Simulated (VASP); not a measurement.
Here is a VASP 6.6.1 calculation.

The input INCAR:

```
SYSTEM = Cr
ALGO = Fast
EDIFF = 1E-6
ENCUT = 520
GGA = PS
ISIF = 2
ISMEAR = 0
LASPH = .True.
LCHARG = .True.
LELF = .True.
LREAL = .False.
LVHAR = .True.
LWAVE = .False.
NBANDS = 12
NELM = 80
PREC = Accurate
SIGMA = 0.15
```

KPOINTS

```
k-points
0
Gamma
  24 24 24
  0 0 0
```

File POSCAR:

```
Cr
1.0
   -1.2977550000      1.4419500000      1.4419500000
    1.2977550000     -1.4419500000      1.4419500000
    1.2977550000      1.4419500000     -1.4419500000
Cr
1
Direct
    0.0000000000      0.0000000000      0.0000000000
```

Potentials or basis: VASP PAW PBE potentials, release 64 (Cr_pv).

Run with:

```sh
$ cat potpaw_PBE.64/Cr_pv/POTCAR > POTCAR
$ mpirun -np 1 vasp_std > vasp.out
```

Q: Estimate the pressure.

A: 11.3 GPa.

Q: Estimate the band gap on the k mesh.

A: Zero (band 6 reaches 14.50 eV, above the bottom of band 7 at 10.89 eV).

Stress tensor (GPa, compression positive):
```
38.71  0.00  0.00
 0.00 -2.37  0.00
 0.00  0.00 -2.37
```

Caveat: the cell differs from its parent crystal (strain -0.1000 x Voigt [1, 0, 0, 0, 0, 0]); the PAW data sets were made with another functional, which shifts forces and pressure a little; the run has no spin polarisation. Spin polarisation is off, so any magnetic state and its effect on volume and gap are missing.

The PBEsol single point behind this took 60 s on one MPI rank of Intel Xeon 6975P-C (Granite Rapids). The host was shared with other jobs, which can slow a run.
